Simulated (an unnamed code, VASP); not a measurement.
**SrCl2 in VASP and in the unnamed code**

```xyz
3
Lattice="0.0000 3.4977 3.4467 3.4977 0.0000 3.4467 3.4977 3.4977 0.0000" Properties=species:S:1:pos:R:3 pbc="T T T"
Sr    0.0000    0.0000    0.0000
Cl    1.7489    1.7489    1.7233
Cl    5.2466    5.2466    5.1700
```

Change from the starting cell: uniaxial_z strain -1.5%.

Alike in both runs: task single point; functional PBE; k mesh 6 × 6 × 6; occupations fermi-dirac, width 0.02 eV; no spin polarisation.

|  | VASP | unnamed code |
| --- | --- | --- |
| version | VASP 6.6.1 | unnamed code |
| potentials or method | VASP PAW PBE potentials, release 64 (Sr_sv, Cl) | plane waves, PAW |
| plane-wave cutoff (eV) | 520 | 420 |
| valence electrons in the cell | 24 | 24 |

|  | VASP | unnamed code | unnamed code less VASP |
| --- | --- | --- | --- |
| gap on the k mesh at the Fermi level (eV) | 5.30 | 5.30 | +0.005 |
| pressure (GPa) | 1.3 | 1.2 | -0.09 |
| traceless stress, the component that is largest in VASP (GPa) | 0.51 | 0.52 | +0.003 |
